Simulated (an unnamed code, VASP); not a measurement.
## One calculation of Ir, two programs

Contents of INCAR:

```
PREC = Accurate ; ENCUT = 560
EDIFF = 1E-7 ; ISMEAR = -1
SIGMA = 0.1 ; LREAL = False
LASPH = True ; NELM = 120
ALGO = Normal ; ISIF = 3
LWAVE = False ; LCHARG = False
GGA = B5 ; ALDAX = 1.0
AGGAX = 1.0 ; AGGAC = 1.0
ALDAC = 0.0 ; IBRION = 2
NSW = 80 ; EDIFFG = -0.01
GGA_COMPAT = False ; NELMIN = 4
```

File KPOINTS:

```
Automatic mesh
0
Gamma
  13 13 13
```

Contents of POSCAR:

```
Ir
1.0
    2.4815209647      0.0000000000      0.0000000000
    0.0000000000      2.4815209647      0.0000000000
    0.0000000000      0.0000000000      2.4815209647
Ir
1
Direct
    0.0000000000      0.0000000000      0.0000000000
```

Input for the unnamed code:

```yaml
crystal:
  lattice:
    - [2.4815209647, 0.0, 0.0]
    - [0.0, 2.4815209647, 0.0]
    - [0.0, 0.0, 2.4815209647]
  atoms:
    - { symbol: Ir, position: [0.0, 0.0, 0.0] }
hamiltonian:
  xc: blyp
  pseudopotentials:
    kind: paw
    paw:
      Ir: "pseudopotentials/Ir.paw"
basis:
  ecutwfc: 420
  fft_grid_basis: typed
kpoints:
  mp_grid: { grid: [13, 13, 13], shift: [0, 0, 0] }
magnetization:
  spin_polarized: false
scf:
  occupations: { method: fermi_dirac, width: 0.1 }
relax:
  max_steps: 60
  f_tol: 0.01
  cell: {}
```

Alike in both runs: task relaxation of cell and atoms; functional BLYP; k mesh 13 × 13 × 13; occupations fermi-dirac, width 0.1 eV; no spin polarisation.

```csv
,VASP,unnamed code
version,VASP 6.6.1,unnamed code
potentials or method,"VASP PAW PBE potentials, release 64 (Ir_sv_GW), cutoff 560 eV","plane waves (420 eV) with PAW, scalar-relativistic"
valence electrons in the cell,17,17
```

|  | VASP | unnamed code | unnamed code less VASP |
| --- | --- | --- | --- |
| relaxed volume (Å³/atom) | 17.82 | 17.93 | +0.110 |
| relaxed length of the cell vector where the two differ most in proportion (Å) | 2.612 | 2.617 | +0.0054 |

VASP's potentials were made for PBE, not for BLYP.

Neither program's run includes spin-orbit coupling. Noted on VASP's run: the volume moved by over 15 %.

Run times:

- unnamed code: 2.9 s of wall time on 2 threads of an Arm Neoverse V2.

Each run was timed once on a shared host, so it is rough. The unnamed code's time covers its whole relaxation, of 7 steps. The unnamed code was a development build. These times show the scale of the cost.
